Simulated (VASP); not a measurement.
**Be: single point with PBE**

Be:

```
Be
1.0
    -1.23317    1.23317    1.23317
     1.23317   -1.23317    1.23317
     1.23317    1.23317   -1.23317
Be
1
Direct
  0.00000 0.00000 0.00000
```

This cell differs from its parent crystal: volume scaled by 0.96.

| Property | Result |
| --- | --- |
| Program | VASP 6.6.1 |
| Task | single point |
| Functional | PBE |
| Potentials or basis | VASP PAW PBE potentials, release 64 (Be) |
| Cutoff | 520 eV |
| k mesh | 20 × 20 × 20 |
| Occupations | fermi-dirac, width 0.05 eV |
| Spin | no spin polarisation |
| Dipole correction | no |
| Further INCAR settings | ALGO = Normal; EDIFF = 1e-06; NBANDS = 7 |

| Item | Value |
| --- | --- |
| Pressure | 5.6 GPa |
| Band gap on the k mesh | zero (band 1 reaches 12.47 eV, above the bottom of band 2 at 6.99 eV) |

Levels at points of the mesh, in eV from the Fermi level:
| k point | band 1 | band 2 | band 3 | band 4 | band 5 |
| --- | --- | --- | --- | --- | --- |
| (0.00, 0.00, 0.00) | -12.52 | 20.13 | 20.13 | 20.13 | 31.67 |
| (0.50, 0.00, 0.00) | -5.40 | 0.53 | 12.73 | 16.02 | 20.99 |
| (0.50, 0.50, 0.50) | 4.13 | 4.13 | 4.13 | 10.05 | 10.05 |

Wall time 4 s on 1 thread of AMD EPYC 9R45 96-Core Processor (Zen 5), with other jobs on the host, peak memory 0.08 GiB.
